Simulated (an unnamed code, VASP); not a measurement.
**Two plane-wave programs on Ta3TiGe8**

```
Ti Ta Ge
1.0
     2.52995   -4.37443    0.00000
     2.52995    4.37443    0.00000
     0.00000    0.00000    8.90296
Ti Ta Ge
1 3 8
Direct
  0.50000 0.50000 0.00000
  0.00000 0.50000 0.74945
  0.50000 0.00000 0.25055
  0.00000 0.00000 0.50000
  0.83350 0.65999 0.24790
  0.34001 0.16650 0.75210
  0.16650 0.34001 0.24790
  0.65999 0.83350 0.75210
  0.66129 0.33871 0.50000
  0.15989 0.84011 0.00000
  0.33871 0.66129 0.50000
  0.84011 0.15989 0.00000
```

Alike in both runs: functional PBE; k mesh 8 × 8 × 4; occupations fermi-dirac, width 0.15 eV; no spin polarisation.

The unnamed code relaxed the structure, and its values are those at the end. VASP's run is a single point on that final structure, the one shown.

|  | VASP | unnamed code |
| --- | --- | --- |
| version | VASP 6.6.1 | unnamed code |
| potentials or method | VASP PAW PBE potentials, release 64 (Ti_sv, Ta_pv, Ge_d) | scalar-relativistic, plane waves, PAW |
| plane-wave cutoff (eV) | 520 | 420 |
| valence electrons in the cell | 157 | 163 |

VASP gave:

```
gap on the k mesh at the Fermi level (eV) : none
pressure (GPa)                            : 0.1
```

Which values does the unnamed code return?

gap on the k mesh at the Fermi level (eV): none; pressure (GPa): 0.0.

A gap of «none» marks a metal or a gap that the smearing closes. The functional is the same, so the differences come from potentials, cutoffs and numerics. VASP's potentials hold 157 valence electrons a cell and the unnamed code's 163, so a difference there can come from the potentials and not from the codes.

Spin-orbit coupling is off throughout.

How long it took:

|  | unnamed code | VASP |
| --- | --- | --- |
| wall time | 266 s | not given |
| run on | 4 threads | 2 cores (one MPI rank each) |
| processor | Intel Xeon at 2.7 GHz | Intel Xeon 6975P-C (Granite Rapids) |
| launch command | `dft run input.yaml --threads 4 --pin off --max-ram 8192MiB --backend cpu --events-out ev --progress --plain --runs-dir out` | `mpirun -np 2 vasp_std > vasp.out` |

Each time is that of a single run on a shared host, so it is rough. The unnamed code's time covers its whole relaxation, of 6 steps. The unnamed code was a development build.
